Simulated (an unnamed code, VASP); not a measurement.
## One calculation of TaN, two programs

```
Ta N
1.0
     0.00000    2.21132    2.21132
     2.21132    0.00000    2.21132
     2.21132    2.21132    0.00000
Ta N
1 1
Direct
  0.50000 0.50000 0.50000
  0.00000 0.00000 0.00000
```

Alike in both runs: task relaxation of cell and atoms; functional r2SCAN; dispersion rVV10; k mesh 10 × 10 × 10; occupations fermi-dirac, width 0.05 eV; no spin polarisation.

```csv
,VASP,unnamed code
version,VASP 6.6.1,unnamed code
potentials or method,"VASP PAW PBE potentials, release 64 (Ta_sv_GW, N)",unnamed-code PAW
plane-wave cutoff (eV),770,500
valence electrons in the cell,18,18
```

The unnamed code gave:

| Quantity | Value |
| --- | --- |
| relaxed volume (Å³/atom) | 10.55 |
| relaxed length of the cell vector where the two differ most in proportion (Å) | 3.102 |

Which values does VASP return?

Relaxed volume (Å³/atom): 10.56; relaxed length of the cell vector where the two differ most in proportion (Å): 3.103.

VASP's potentials were made for PBE, not for r2SCAN.

Spin-orbit coupling is off throughout. Noted on the unnamed code's run: the plane-wave basis is chosen anew once the cell has moved, so the energies of steps on either side of that aren't comparable.

Run times:

|  | VASP | unnamed code |
| --- | --- | --- |
| wall time | not given | 6.9 s |
| run on | 1 core | 2 threads |
| processor | Intel Xeon Platinum 8488C (Sapphire Rapids) | Arm Neoverse V2 |
| launch command | `mpirun -np 1 vasp_std > vasp.out` | `dft run input.yaml --threads 2 --pin off --max-ram 5120MiB --backend cpu --events-out ev --progress --plain --runs-dir out` |

Each run was timed once on a host shared with other jobs, which can slow it. The unnamed code's time covers its whole relaxation, of 5 steps. The unnamed code was a development build.
